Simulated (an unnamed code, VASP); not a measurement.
## Two plane-wave programs on NaF

```
Na F
1.0
     0.00000    2.31441    2.31441
     2.31441    0.00000    2.31441
     2.31441    2.31441    0.00000
Na F
1 1
Direct
  0.00000 0.00000 0.00000
  0.50000 0.50000 0.50000
```

Alike in both runs: functional PBEsol; k mesh 8 × 8 × 8; occupations gaussian, width 0.02 eV; no spin polarisation.

The unnamed code relaxed the structure, and its values are those at the end. VASP's run is a single point on that final structure, the one shown.

|  | VASP | unnamed code |
| --- | --- | --- |
| version | VASP 6.6.1 | unnamed code |
| potentials or method | VASP PAW PBE potentials, release 64 (Na_pv, F) | scalar-relativistic, plane waves, PAW |
| plane-wave cutoff (eV) | 600 | 420 |
| valence electrons in the cell | 14 | 16 |

VASP gave:

* gap on the k mesh at the Fermi level (eV): 6.18
* least direct gap on the mesh (eV): 6.18
* pressure (GPa): -0.2

**Question.** What did the unnamed code give for the same quantities?

**Answer.** gap on the k mesh at the Fermi level (eV): 6.20; least direct gap on the mesh (eV): 6.20; pressure (GPa): 0.0.

VASP's potentials were made for PBE, not for PBEsol, and the unnamed code warns of the same on its side. VASP's potentials hold 14 valence electrons a cell and the unnamed code's 16, so a difference there can come from the potentials and not from the codes.

How long it took:

- unnamed code: 1.3 s of wall time on 2 threads of an AMD EPYC 7R13 (Zen 3), started by `dft run input.yaml --threads 2 --pin off --max-ram 22528MiB --backend cpu --events-out ev --progress --plain --runs-dir out`.

Each time is that of a single run on a shared host, so it is rough. The unnamed code's time covers its whole relaxation, of 4 steps. The unnamed code was a development build. These times show the scale of the cost.
